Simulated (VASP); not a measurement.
## Y: single point with LDA

The system is Y.

```
Y
1.0
     3.53927    0.00000    0.00000
    -1.76964    3.06510    0.00000
     0.00000    0.00000    5.52483
Y
2
Direct
  0.33333 0.66667 0.25000
  0.66667 0.33333 0.75000
```

```json
{
  "Program": "VASP 6.6.1",
  "Task": "single point",
  "Functional": "LDA",
  "Potentials or basis": "VASP PAW LDA potentials, release 64 (Y_sv)",
  "Cutoff": "520 eV",
  "k mesh": "10 × 10 × 6",
  "Occupations": "methfessel-paxton, width 0.3 eV",
  "Spin": "no spin polarisation",
  "Dipole correction": "no",
  "Further INCAR settings": "ALGO = Normal; EDIFF = 1e-06; NBANDS = 18"
}
```

```yaml
Pressure: -0.2 GPa
Band_gap_on_the_k_mesh: zero (bands 11 and 12 overlap by 1.77 eV)
```

Stress tensor (GPa, compression positive):
```
-0.14  0.00  0.00
 0.00 -0.14  0.00
 0.00  0.00 -0.31
```

Levels at points of the mesh, in eV from the Fermi level:
```
           k point  band 7  band 8  band 9  band 10  band 11  band 12  band 13  band 14  band 15  band 16
(0.00, 0.00, 0.00)  -22.00  -21.95   -4.81    -2.02     1.31     1.76     1.76     2.14     2.44     2.44
(0.50, 0.00, 0.00)  -22.17  -22.08   -1.72    -1.38    -0.96     0.09     1.44     1.56     2.24     5.42
(0.00, 0.00, 0.50)  -22.07  -22.07   -3.25    -3.25     0.99     0.99     1.66     1.66     1.66     1.66
(0.50, 0.00, 0.50)  -22.16  -22.16   -1.81    -1.81     0.03     0.03     1.68     1.68     2.91     2.91
```

Run time: 84 s on 1 thread of Intel Xeon 8481C, with other jobs on the host, peak memory 0.2 GiB.
